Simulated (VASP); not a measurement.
Set up this calculation in VASP 6.6.1, as the native input.

```yaml
Task: single point
Functional: LDA
Potentials_or_basis: VASP PAW LDA potentials, release 64 (Ca_sv, Pb_d, N)
Cutoff: 600 eV
k_mesh: 4 × 4 × 4
Occupations: methfessel-paxton, width 0.15 eV
Spin: no spin polarisation
Dipole_correction: no
Further_INCAR_settings: ALGO = Normal; EDIFF = 1e-06; NBANDS = 32
```

The structure of Ca3PbN lies in POSCAR:

```
Ca3PbN
1.0
    5.9539870000      0.0000000000      0.0000000000
    0.0000000000      5.9539870000      0.0000000000
    0.0000000000      0.0000000000      5.9539870000
Ca Pb N
3 1 1
Direct
    0.5000000000      0.5000000000      0.0000000000
    0.5000000000      0.0000000000      0.5000000000
    0.0000000000      0.5000000000      0.5000000000
    0.5000000000      0.5000000000      0.5000000000
    0.0000000000      0.0000000000      0.0000000000
```

One way to write it, as run:

INCAR

```
SYSTEM = Ca3PbN
  ALGO = Normal
  EDIFF = 1E-6
  ENCUT = 600
  GGA_COMPAT = .FALSE.
  ISIF = 2
  ISMEAR = 1
  LASPH = .TRUE.
  LCHARG = .FALSE.
  LREAL = .FALSE.
  LWAVE = .FALSE.
  NBANDS = 32
  NELM = 120
  PREC = Accurate
  SIGMA = 0.15
```

KPOINTS

```
k-points
0
G
  4 4 4
  0 0 0
```

Potentials or basis: VASP PAW LDA potentials, release 64 (Ca_sv, Pb_d, N).

Run with:

```bash
$ cat potpaw_LDA.64/Ca_sv/POTCAR potpaw_LDA.64/Pb_d/POTCAR potpaw_LDA.64/N/POTCAR > POTCAR
$ mpirun -np 1 vasp_std > vasp.out
```

It gave:

```
Pressure               : -2.6 GPa
Band gap on the k mesh : zero (an odd number of electrons rules out a gap without spin polarisation)
```

Caveat: spin-orbit coupling is left out, which moves the levels of the heavy elements.

Run time: 73 s on 1 thread of Intel Xeon 8481C, on a shared host, peak memory 0.3 GiB.
